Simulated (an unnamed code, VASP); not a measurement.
**Si2Mo in VASP and in the unnamed code**

```
Si Mo
1.0
    -1.65376    1.65376    3.72366
     1.65376   -1.65376    3.72366
     1.65376    1.65376   -3.72366
Si Mo
2 1
Direct
  0.33510 0.33510 0.00000
  0.66490 0.66490 0.00000
  0.00000 0.00000 0.00000
```

Alike in both runs: task single point; functional PBE; k mesh 22 × 22 × 22; occupations gaussian, width 0.15 eV; no spin polarisation.

|  | VASP | unnamed code |
| --- | --- | --- |
| version | VASP 6.6.1 | unnamed code |
| potentials or method | VASP PAW PBE potentials, release 64 (Si, Mo_sv) | scalar-relativistic, plane waves, PAW |
| plane-wave cutoff (eV) | 520 | 420 |
| valence electrons in the cell | 22 | 22 |

The unnamed code gave:

* gap on the k mesh at the Fermi level (eV): none
* pressure (GPa): 3.2
* traceless stress, the component that is largest in VASP (GPa): 23.57
* rms of the force components (eV/Å): 0.012

Question: What did VASP give for the same quantities?

Answer: gap on the k mesh at the Fermi level (eV): none; pressure (GPa): 3.4; traceless stress, the component that is largest in VASP (GPa): 23.56; rms of the force components (eV/Å): 0.010.

Atom by atom the forces differ by 0.002 eV/Å (rms over components). A gap of «none» marks a metal or a gap that the smearing closes.

Run times:

|  | VASP | unnamed code |
| --- | --- | --- |
| wall time | not given | 24 s |
| run on | 1 core | 1 thread |
| processor | AMD EPYC 9R45 (Zen 5) | Arm Neoverse V2 |
| launch command | `mpirun -np 1 vasp_std > vasp.out` | `dft run input.yaml --threads 1 --pin off --max-ram 2560MiB --backend cpu --events-out ev --progress --plain --runs-dir out` |

Each time is that of a single run on a host shared with other jobs, which can slow it. A run may also have computed things that aren't shown. The unnamed code was a development build. These times show the scale of the cost.
